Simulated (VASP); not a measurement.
Wanted: the native input for a VASP 6.6.1 run.

```yaml
Task: single point
Functional: LDA
Potentials_or_basis: VASP PAW LDA potentials, release 64 (Sc_sv, H, O)
Cutoff: 600 eV
k_mesh: 9 × 9 × 9
Occupations: gaussian, width 0.05 eV
Spin: no spin polarisation
Dipole_correction: no
Further_INCAR_settings: ALGO = Normal; EDIFF = 1e-06; NBANDS = 20
```

The structure of ScHO2 lies in POSCAR:

```
ScHO2
1.0
    1.6165890435      0.9333381194      4.5309241552
   -1.6165890435      0.9333381194      4.5309241552
    0.0000000000     -1.8666762389      4.5309241552
Sc H O
1 1 2
Direct
    0.0000000000      0.0000000000      0.0000000000
    0.5000000000      0.5000000000      0.5000000000
    0.5897010000      0.5897010000      0.5897010000
    0.4102990000      0.4102990000      0.4102990000
```

One way to write it, as run:

INCAR

```
SYSTEM = ScHO2
PREC = Accurate
ENCUT = 600
EDIFF = 1E-6
ISMEAR = 0
SIGMA = 0.05
LREAL = .False.
LASPH = .True.
NELM = 120
ALGO = Normal
ISIF = 2
LWAVE = .False.
LCHARG = .False.
GGA = CA
NBANDS = 20
GGA_COMPAT = .False.
```

KPOINTS

```
Automatic mesh
0
Gamma
  9 9 9
  0 0 0
```

Potentials or basis: VASP PAW LDA potentials, release 64 (Sc_sv, H, O).

Command:

```bash
$ cat potpaw_LDA.64/Sc_sv/POTCAR potpaw_LDA.64/H/POTCAR potpaw_LDA.64/O/POTCAR > POTCAR
$ mpirun -np 1 vasp_std > vasp.out
```

It gave:

| Property | Result |
| --- | --- |
| Pressure | -8.8 GPa |
| Largest force | 0.378 eV/Å |
| Band gap on the k mesh | 3.86 eV (least direct gap 4.28 eV) |

Caveat: the cell stands under tension.

Run time: 2.2 min on 1 thread of Intel(R) Xeon(R) Platinum 8375C CPU @ 2.90GHz (Ice Lake) (shared host), peak memory 0.25 GiB.
